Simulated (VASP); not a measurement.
Runs of VASP 6.6.1 on BaF2. The structure is that of space group Fm-3m (No. 225), or close to it. The cells are those of the table. 

```tsv
level	potentials or basis	cell	cutoff (eV)	gap on the mesh (eV)	pressure (GPa)
PBE	VASP PAW PBE potentials, release 64 (Ba_sv, F_h)	a = 4.372 Å, angles 60.0°, 3 atoms	1350	6.82	2.8
LDA	VASP PAW LDA potentials, release 64 (Ba_sv, F_h)	a = 4.246 Å, angles 60.0°, 3 atoms	1350	6.81	(a)
r2SCAN	VASP PAW PBE potentials, release 64 (Ba_sv, F)	a = 4.417 Å, angles 60.0°, 3 atoms	660	7.25	(b)
LDA	VASP PAW LDA potentials, release 64 (Ba_sv, F_h)	a = 4.417 Å, angles 60.0°, 3 atoms	1350	6.32	-4.7
```

Alike in all rows: task single point; no spin polarisation; k mesh 6 × 6 × 6; smearing gaussian 0.02 eV.

Fill in the values left out.

(a) 3.2; (b) -0.6.

Caveats: spin-orbit coupling is left out, which moves the levels of the heavy elements; the cell stands under pressure (at least some runs); the PAW data sets were made with another functional, which shifts forces and pressure a little (at least some runs); the cell stands under tension (at least some runs).

A k mesh can miss the band edges, and the runs leave out spin-orbit coupling on Ba.

Wall-clock times with 3 atoms in the input: PBE single point, 68 s on one MPI rank of AMD EPYC 7R13 (Zen 3); LDA single point (2 runs), 71 s to 1.7 min each on one MPI rank of Intel Xeon Platinum 8259CL (Skylake/Cascade Lake); r2SCAN single point, 2.1 min on one MPI rank of AMD EPYC 7R13 (Zen 3). This isn't a like-for-like benchmark. The hosts were shared with other jobs.
